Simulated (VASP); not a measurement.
# Fe (P6/mmm) in VASP: further runs, part 2 of 2

VASP 6.6.1.

## 3. Single point, PBE (11.26 Å³/atom)

This run uses another cell than the first one, of 11.26 Å³/atom.

The input, INCAR:

```
SYSTEM = Fe
  PREC = Accurate
  ENCUT = 520
  EDIFF = 1E-7
  ISMEAR = -1
  SIGMA = 0.1
  LREAL = .FALSE.
  LASPH = .TRUE.
  NELM = 80
  ALGO = Normal
  ISIF = 2
  LWAVE = .FALSE.
  LCHARG = .TRUE.
  GGA = PE
  LELF = .TRUE.
  LVHAR = .TRUE.
  NBANDS = 19
```

The input, KPOINTS:

```
Automatic mesh
0
G
  12 12 17
  0 0 0
```

The input, POSCAR:

```
Fe
1.0
    3.9591725773      0.0000000000      0.0000000000
   -1.9795862886      3.4287440299      0.0000000000
    0.0000000000      0.0000000000      2.4881333824
Fe
3
Direct
    1.0000000000      0.0000000000      0.0000000000
    0.3333333333      0.6666666667      0.5000000000
    0.6666666667      0.3333333333      0.5000000000
```

Potentials or basis: VASP PAW PBE potentials, release 64 (Fe).

The run is started by

```sh
> cat potpaw_PBE.64/Fe/POTCAR > POTCAR
> mpirun -np 1 vasp_std > vasp.out
```

OUTCAR:

```text
SYSTEM = Fe
   PREC = Accurate
   ENCUT = 520
   EDIFF = 1E-7
   ISMEAR = -1
   LREAL = .FALSE.
   LASPH = .TRUE.
   NELM = 80
   ISIF = 2
   GGA = PE

 ion  position               nearest neighbor table
   1  0.000  0.000  0.000-   2 2.60   3 2.60   2 2.60   3 2.60   2 2.60   2 2.60   3 2.60   3 2.60
                             3 2.60   3 2.60   2 2.60   2 2.60
   2  0.333  0.667  0.500-   3 2.29   3 2.29   3 2.29   1 2.60   1 2.60   1 2.60   1 2.60   1 2.60
                             1 2.60
   3  0.667  0.333  0.500-   2 2.29   2 2.29   2 2.29   1 2.60   1 2.60   1 2.60   1 2.60   1 2.60
                             1 2.60

  LATTYP: Found a hexagonal cell.
 ALAT       =     3.9591725773
 C/A-ratio  =     0.6284478218

  Lattice vectors:

 A1 = (   3.9591725773,   0.0000000000,   0.0000000000)
 A2 = (  -1.9795862886,   3.4287440299,   0.0000000000)
 A3 = (   0.0000000000,   0.0000000000,   2.4881333824)

Analysis of symmetry for initial positions (statically):
=====================================================================
 Subroutine PRICEL returns:
 Original cell was already a primitive cell.

 Routine SETGRP: Setting up the symmetry group for a
 hexagonal supercell.

 Subroutine GETGRP returns: Found 24 space group operations
 (whereof 24 operations were pure point group operations)
 out of a pool of 24 trial point group operations.

The static configuration has the point symmetry D_6h.

Analysis of symmetry for dynamics (positions and initial velocities):
=====================================================================
 Subroutine PRICEL returns:
 Original cell was already a primitive cell.

 Routine SETGRP: Setting up the symmetry group for a
 hexagonal supercell.

 Subroutine GETGRP returns: Found 24 space group operations
 (whereof 24 operations were pure point group operations)
 out of a pool of 24 trial point group operations.

The dynamic configuration has the point symmetry D_6h.

 Subroutine INISYM returns: Found 24 space group operations
 (whereof 24 operations are pure point group operations),
[... 117 lines left out ...]
     AMIX     =   0.40;   BMIX     =  1.00
     AMIX_MAG =   1.60;   BMIX_MAG =  1.00
  volume/ion in A,a.u.               =      11.26        75.98
  Fermi-wavevector in a.u.,A,eV,Ry     =   1.460856  2.760618 29.036212  2.134101
  Thomas-Fermi vector in A             =   2.577257
   LORBIT       =      0    0 simple, 1 ext, 2 COOP (PROOUT), +10 PAW based schemes
   GGA     = PE    functional components
   LHFCALC =     F    Hartree Fock is set to
   AEXX    =    0.0000 exact exchange contribution
   IVDW    =     0    specifies the selected vdW correction
   LEPSILON=     F    determine dielectric tensor
   LRPA    =     F    only Hartree local field effects (RPA)
 non-spin polarized calculation
  energy-cutoff  :      520.00
  volume of cell :       33.78
 maximum number of plane-waves:       933
 NGX is ok and might be reduce to    30
   NGX = 15   NGY = 15   NGZ =  9

 number of electron      23.9999992 magnetization

 Free energy of the ion-electron system (eV)
  ---------------------------------------------------
  ext. energy  EPLUGINS =         0.00000000
  ---------------------------------------------------
  free energy    TOTEN  =       -23.88569396 eV

  energy without entropy =      -23.68260051  energy(sigma->0) =      -23.78414723

 E-fermi :   5.9404     XC(G=0): -13.2047

 val. band max:        5.9356445965   @ k =   0.4167   0.0833   0.1765
 cond. band min:       5.9433690032   @ k =   0.2500  -0.0000   0.0588
 fundamental gap:      0.0077244067
 Fermi energy:         5.9403727624

 k-point     1 :       0.0000    0.0000    0.0000
  band No.  band energies     occupation
      1      -2.4925      2.00000
      2       2.0353      2.00000
      3       3.3833      2.00000
      4       3.3833      2.00000
      5       3.4257      2.00000
      6       3.4257      2.00000
[... 505 lines left out ...]
      6       3.8545      2.00000
[... 11 lines left out ...]
     18       8.8011      0.00000
     19      14.0837      0.00000

 [... further k-points ...]

------------------------ aborting loop because EDIFF is reached ----------------------------------------

  FORCE on cell =-STRESS in cart. coord.  units (eV):
  Direction    XX          YY          ZZ          XY          YZ          ZX
  --------------------------------------------------------------------------------------
  -------------------------------------------------------------------------------------
  Total       -3.9053822     -3.9053822     -3.5889027     -0.0000000      0.0000000      0.0000000
  in kB     -185.2511747   -185.2511747   -170.2390183     -0.0000000      0.0000000      0.0000000
  external PRESSURE =    -180.2471226 kB  Pullay stress =       0.0000000 kB

 VOLUME and BASIS-vectors are now :
 -----------------------------------------------------------------------------
  energy-cutoff  :      520.00
  volume of cell :       33.78
      direct lattice vectors                 reciprocal lattice vectors
     3.959172577  0.000000000  0.000000000     0.252578027  0.145825992  0.000000000
    -1.979586289  3.428744030  0.000000000     0.000000000  0.291651984  0.000000000
     0.000000000  0.000000000  2.488133382     0.000000000  0.000000000  0.401907714

 POSITION                                       TOTAL-FORCE (eV/Angst)
 -----------------------------------------------------------------------------------
      0.00000      0.00000      0.00000        -0.000000     -0.000000      0.000000
     -0.00000      2.28583      1.24407         0.000000     -0.000000      0.000000
      1.97959      1.14291      1.24407        -0.000000      0.000000     -0.000000
 -----------------------------------------------------------------------------------
    total drift:                               -0.000000      0.000000      0.000000

  FREE ENERGIE OF THE ION-ELECTRON SYSTEM (eV)
  ---------------------------------------------------
  free  energy   TOTEN  =       -23.8856939580 eV

  energy  without entropy=      -23.6826005087  energy(sigma->0) =      -23.78414723
```

OSZICAR:

```text
N       E                     dE             d eps       ncg     rms          rms(c)
DAV:   1     0.154940965549E+03    0.15494E+03   -0.10941E+04  6642   0.165E+03
DAV:   2    -0.209316637308E+02   -0.17587E+03   -0.16774E+03  6525   0.315E+02
DAV:   3    -0.284748913635E+02   -0.75432E+01   -0.68367E+01  6862   0.909E+01
DAV:   4    -0.286024840277E+02   -0.12759E+00   -0.12658E+00  7031   0.121E+01
DAV:   5    -0.286036502411E+02   -0.11662E-02   -0.11660E-02  7130   0.954E-01    0.194E+01
DAV:   6    -0.268860539826E+02    0.17176E+01   -0.49676E+01  6788   0.103E+02    0.261E+01
DAV:   7    -0.341172410203E+02   -0.72312E+01   -0.59492E+01  8086   0.154E+02    0.460E+01
DAV:   8    -0.239358572397E+02    0.10181E+02   -0.51350E+01  8268   0.631E+01    0.374E+00
DAV:   9    -0.239209783297E+02    0.14879E-01   -0.66539E-01  6669   0.106E+01    0.225E+00
DAV:  10    -0.238898257048E+02    0.31153E-01   -0.78837E-02  7387   0.394E+00    0.125E+00
DAV:  11    -0.238857789177E+02    0.40468E-02   -0.99561E-03  8663   0.114E+00    0.470E-01
DAV:  12    -0.238857225861E+02    0.56332E-04   -0.83740E-04  6777   0.445E-01    0.267E-01
DAV:  13    -0.238856950839E+02    0.27502E-04   -0.19239E-04  6978   0.202E-01    0.111E-01
DAV:  14    -0.238856956806E+02   -0.59664E-06   -0.30048E-05  7001   0.769E-02    0.195E-02
DAV:  15    -0.238856949151E+02    0.76548E-06   -0.32451E-06  6819   0.274E-02    0.108E-02
DAV:  16    -0.238856941737E+02    0.74143E-06   -0.93811E-07  6398   0.138E-02    0.403E-03
DAV:  17    -0.238856940261E+02    0.14760E-06   -0.12265E-07  3498   0.472E-03    0.160E-03
DAV:  18    -0.238856939580E+02    0.68055E-07   -0.70895E-08  3480   0.336E-03
   1 F= -.23885694E+02 E0= -.23784147E+02  d E =-.203093E+00
```

stdout:

```text
POSCAR found type information on POSCAR Fe
 POSCAR found :  1 types and       3 ions
 scaLAPACK will be used
 LDA part: xc-table for (Slater+PW92), standard interpolation
 POSCAR, INCAR and KPOINTS ok, starting setup
 FFT: planning ... GRIDC
 FFT: planning ... GRID_SOFT
 FFT: planning ... GRID
 WAVECAR not read
 entering main loop
```

Wall time 60 s (1 thread of Intel Xeon 6975P-C (Granite Rapids), shared host); peak memory 0.21 GiB.

Results:

- Free energy: -23.8857 eV
- Pressure: -18.0 GPa
- Band gap on the k mesh: zero (bands 12 and 13 overlap by 1.27 eV)

Caveat: the cell stands under tension; the run has no spin polarisation. Spin polarisation is off, so any magnetic state and its effect on volume and gap are missing.

## 4. Single point, PBE (11.68 Å³/atom)

This run uses another cell than the first one, of 11.68 Å³/atom.

The input, INCAR:

```
SYSTEM = Fe
  ALGO = Normal
  EDIFF = 1E-6
  ENCUT = 520
  GGA = PE
  ISIF = 2
  ISMEAR = -1
  LASPH = .TRUE.
  LCHARG = .FALSE.
  LREAL = .FALSE.
  LWAVE = .FALSE.
  NBANDS = 19
  NELM = 100
  PREC = Accurate
  SIGMA = 0.1
```

The input, KPOINTS:

```
k-points
0
G
  12 12 17
  0 0 0
```

The input, POSCAR:

```
Fe
1.0
    4.0074599286      0.0000000000      0.0000000000
   -2.0037299643      3.4705621028      0.0000000000
    0.0000000000      0.0000000000      2.5184794632
Fe
3
Direct
    1.0000000000      0.0000000000      0.0000000000
    0.3333333333      0.6666666667      0.5000000000
    0.6666666667      0.3333333333      0.5000000000
```

The run is started by

```sh
> cat potpaw_PBE.64/Fe/POTCAR > POTCAR
> mpirun -np 1 vasp_std > vasp.out
```

Run time: 51 s. Hardware: 1 thread of Intel Xeon 6975P-C (Granite Rapids), shared host; peak memory 0.21 GiB.

It converged, with:

* Free energy: -23.7203 eV
* Pressure: -23.9 GPa
* Band gap on the k mesh: zero (bands 12 and 13 overlap by 1.20 eV)

Stress tensor (GPa, compression positive):
```
-24.60   0.00   0.00
  0.00 -24.60   0.00
  0.00   0.00 -22.48
```

Levels at points of the mesh, in eV from the Fermi level:
| k point | band 10 | band 11 | band 12 | band 13 | band 14 | band 15 |
| --- | --- | --- | --- | --- | --- | --- |
| (0.00, 0.00, 0.00) | -1.11 | -0.71 | -0.71 | -0.64 | -0.64 | 0.80 |
| (0.50, 0.00, 0.00) | -0.59 | -0.54 | 0.21 | 0.39 | 0.42 | 0.43 |

Caveat: the cell stands under tension; the run has no spin polarisation.

## 5. Relaxation of cell and atoms, PBE

This run uses another cell than the first one, of 11.78 Å³/atom.

The input, INCAR:

```
SYSTEM = Fe
ALGO = Normal
EDIFF = 1E-6
EDIFFG = -0.01
ENCUT = 600
GGA = PE
IBRION = 2
ISIF = 3
ISMEAR = -1
LASPH = .TRUE.
LCHARG = .FALSE.
LREAL = .FALSE.
LWAVE = .FALSE.
NELM = 80
NSW = 80
PREC = Accurate
SIGMA = 0.1
```

The input, KPOINTS:

```
k-points
0
G
  9 9 13
  0 0 0
```

The input, POSCAR:

```
Fe
1.0
    4.0524593180      0.0000000000      0.0000000000
   -2.0262296590      3.5095327172      0.0000000000
    0.0000000000      0.0000000000      2.4841575619
Fe
3
Direct
    0.0000000000      0.0000000000      0.0000000000
    0.3333333333      0.6666666667      0.5000000000
    0.6666666667      0.3333333333      0.5000000000
```

The run is started by

```sh
> cat potpaw_PBE.64/Fe/POTCAR > POTCAR
> mpirun -np 1 vasp_std > vasp.out
```

Wall time 2 min (1 thread of Intel Xeon 6975P-C (Granite Rapids), shared host); peak memory 0.19 GiB.

The run converged. Its results:

| Quantity | Value |
| --- | --- |
| Free energy | -24.0429 eV |
| Relaxed volume | 10.39 Å³/atom |
| Relaxed cell | a = 3.855 Å, b = 3.855 Å, c = 2.423 Å, α = 90.00°, β = 90.00°, γ = 120.00° |
| Space group after relaxing (to 0.1 Å) | P6/mmm (No. 191) |
| Energy gained by relaxing | 130.3 meV/atom |
| Ionic steps | 9 |
| Pressure after relaxing | 0.0 GPa |
| Band gap on the k mesh | zero (bands 12 and 13 overlap by 1.41 eV) |

Step by step:
```csv
step,energy change (eV),largest force (eV/Å),pressure (GPa),volume (Å³)
1,0.0000,0.0000,-25.39,35.33
2,0.3865,0.0000,62.78,26.61
3,-0.3876,0.0000,-0.82,31.28
4,-0.3882,0.0000,-0.15,31.18
5,-0.3883,0.0000,0.59,31.10
6,-0.3909,0.0000,0.35,31.15
7,-0.3910,0.0000,0.38,31.14
8,-0.3909,0.0000,-0.43,31.24
9,-0.3910,0.0000,0.02,31.18
```

Final structure:
```
Fe
1.0
     3.85483    0.00000    0.00000
    -1.92742    3.33838    0.00000
     0.00000    0.00000    2.42304
Fe
3
Cartesian
  0.0000 0.0000 0.0000
  0.0000 2.2256 1.2115
  1.9274 1.1128 1.2115
```

Levels at points of the mesh, in eV from the Fermi level:
| k point | band 9 | band 10 | band 11 | band 12 | band 13 | band 14 | band 15 | band 16 |
| --- | --- | --- | --- | --- | --- | --- | --- | --- |
| (0.00, 0.00, 0.00) | -1.32 | -1.32 | -0.86 | -0.86 | -0.77 | -0.77 | 0.95 | 0.95 |

Caveat: the run has no spin polarisation. Spin polarisation is off, so any magnetic state and its effect on volume and gap are missing.

## 6. Single point, PBE, collinear spin, ferromagnetic start

This run uses another cell than the first one, of 12.00 Å³/atom.

The input, INCAR:

```
PREC = Accurate ; ENCUT = 520
EDIFF = 1E-7 ; ISMEAR = -1
SIGMA = 0.05 ; LREAL = F
LASPH = T ; NELM = 150
ALGO = Normal ; ISIF = 2
LWAVE = F ; LCHARG = F
ISPIN = 2 ; MAGMOM = 2.596 2.438 2.438
LORBIT = 11 ; LMAXMIX = 4
GGA = PE ; NBANDS = 23
```

The input, KPOINTS:

```
regular mesh
0
Gamma
  12 12 17
```

The input, POSCAR:

```
Fe
1.0
    4.1801899539      0.0000000000      0.0000000000
   -2.0900949770      3.6201506927      0.0000000000
    0.0000000000      0.0000000000      2.3786398160
Fe
3
Direct
    0.0000000000      0.0000000000      0.0000000000
    0.3333333333      0.6666666667      0.5000000000
    0.6666666667      0.3333333333      0.5000000000
```

Potentials or basis: VASP PAW PBE potentials, release 64 (Fe).

The run is started by

```sh
> cat potpaw_PBE.64/Fe/POTCAR > POTCAR
> mpirun -np 1 vasp_std > vasp.out
```

OUTCAR:

```text
PREC = Accurate
   ENCUT = 520
   EDIFF = 1E-7
   ISMEAR = -1
   LREAL = F
   LASPH = T
   NELM = 150
   ISIF = 2
   ISPIN = 2
   LORBIT = 11
   GGA = PE

 ion  position               nearest neighbor table
   1  0.000  0.000  0.000-   2 2.69   3 2.69   2 2.69   3 2.69   3 2.69   3 2.69   2 2.69   2 2.69
                             3 2.69   3 2.69   2 2.69   2 2.69
   2  0.333  0.667  0.500-   3 2.41   3 2.41   3 2.41   1 2.69   1 2.69   1 2.69   1 2.69   1 2.69
                             1 2.69
   3  0.667  0.333  0.500-   2 2.41   2 2.41   2 2.41   1 2.69   1 2.69   1 2.69   1 2.69   1 2.69
                             1 2.69

  LATTYP: Found a hexagonal cell.
 ALAT       =     4.1801899539
 C/A-ratio  =     0.5690267290

  Lattice vectors:

 A1 = (   4.1801899539,   0.0000000000,   0.0000000000)
 A2 = (  -2.0900949770,   3.6201506927,   0.0000000000)
 A3 = (   0.0000000000,   0.0000000000,   2.3786398160)

Analysis of symmetry for initial positions (statically):
=====================================================================
 Subroutine PRICEL returns:
 Original cell was already a primitive cell.
[... 1450 lines left out ...]

  FORCE on cell =-STRESS in cart. coord.  units (eV):
  Direction    XX          YY          ZZ          XY          YZ          ZX
  --------------------------------------------------------------------------------------
  -------------------------------------------------------------------------------------
  Total       -0.0144940     -0.0144940     -0.1942001      0.0000000      0.0000000     -0.0000000
  in kB       -0.6451320     -0.6451320     -8.6438806      0.0000000      0.0000000     -0.0000000
  external PRESSURE =      -3.3113815 kB  Pullay stress =       0.0000000 kB

 VOLUME and BASIS-vectors are now :
 -----------------------------------------------------------------------------
  energy-cutoff  :      520.00
  volume of cell :       36.00
      direct lattice vectors                 reciprocal lattice vectors
     4.180189954  0.000000000  0.000000000     0.239223579  0.138115798  0.000000000
    -2.090094977  3.620150693  0.000000000     0.000000000  0.276231595  0.000000000
     0.000000000  0.000000000  2.378639816     0.000000000  0.000000000  0.420408333

 POSITION                                       TOTAL-FORCE (eV/Angst)
 -----------------------------------------------------------------------------------
      0.00000      0.00000      0.00000        -0.000000      0.000000      0.000000
     -0.00000      2.41343      1.18932         0.000000      0.000000      0.000000
      2.09009      1.20672      1.18932         0.000000     -0.000000      0.000000
 -----------------------------------------------------------------------------------
    total drift:                               -0.000000      0.000000      0.000000

  FREE ENERGIE OF THE ION-ELECTRON SYSTEM (eV)
  ---------------------------------------------------
  free  energy   TOTEN  =       -24.1389132551 eV

  energy  without entropy=      -24.1126310146  energy(sigma->0) =      -24.12577213

 total charge

# of ion       s       p       d       tot
------------------------------------------
    1        0.461   0.492   6.179   7.132
    2        0.483   0.490   6.237   7.210
    3        0.483   0.490   6.237   7.210
--------------------------------------------------
tot          1.427   1.472  18.654  21.553

 magnetization (x)

# of ion       s       p       d       tot
------------------------------------------
    1       -0.010  -0.048   2.629   2.571
    2       -0.011  -0.030   2.474   2.433
    3       -0.011  -0.030   2.474   2.433
--------------------------------------------------
tot         -0.032  -0.108   7.577   7.438
```

stdout:

```text
POSCAR found type information on POSCAR Fe
 POSCAR found :  1 types and       3 ions
 scaLAPACK will be used
 LDA part: xc-table for (Slater+PW92), standard interpolation
 POSCAR, INCAR and KPOINTS ok, starting setup
 FFT: planning ... GRIDC
 FFT: planning ... GRID_SOFT
 FFT: planning ... GRID
 WAVECAR not read
 entering main loop
```

Run time: 11 min. Hardware: 1 thread of AMD EPYC 7R43 (Zen 3), shared host; peak memory 0.26 GiB.

What came out:

```yaml
Free_energy: -24.1389 eV
Pressure: -0.3 GPa
Net_moment: 7.45 μB per cell
Site_moments: Fe +2.57, +2.43 (each value once) μB
Valence_electrons_inside_the_program's_atomic_spheres: Fe 7.13, 7.21 (each value once)
```

Stress tensor (GPa, compression positive):
```
-0.06  0.00  0.00
 0.00 -0.06  0.00
 0.00  0.00 -0.86
```

## 7. Overview

```tsv
task	spin	cell	k mesh	cutoff (eV)	smearing	gap on the mesh (eV)	pressure (GPa)
single point	off	a = 3.910, b = 3.910, c = 2.457 Å, angles 90.0, 90.0, 120.0°, 3 atoms	12 × 12 × 17	520	fermi-dirac 0.1 eV	none	-10.2
single point	off	a = 3.959, b = 3.959, c = 2.488 Å, angles 90.0, 90.0, 120.0°, 3 atoms	12 × 12 × 17	520	fermi-dirac 0.1 eV	none	-18.0
single point	off	a = 4.007, b = 4.007, c = 2.518 Å, angles 90.0, 90.0, 120.0°, 3 atoms	12 × 12 × 17	520	fermi-dirac 0.1 eV	none	-23.9
relaxation of cell and atoms	off	relaxed from a = 4.052, b = 4.052, c = 2.484 Å, angles 90.0, 90.0, 120.0°, 3 atoms	9 × 9 × 13	600	fermi-dirac 0.1 eV	none	0.0
single point	collinear, ferromagnetic start	a = 4.180, b = 4.180, c = 2.379 Å, angles 90.0, 90.0, 120.0°, 3 atoms	12 × 12 × 17	520	fermi-dirac 0.05 eV	none	-0.3
```

Alike in all rows: level PBE; potentials or basis VASP PAW PBE potentials, release 64 (Fe).

Caveats: the cell stands under tension (at least some runs).

Absolute energies hang on the potentials; compare differences alone.
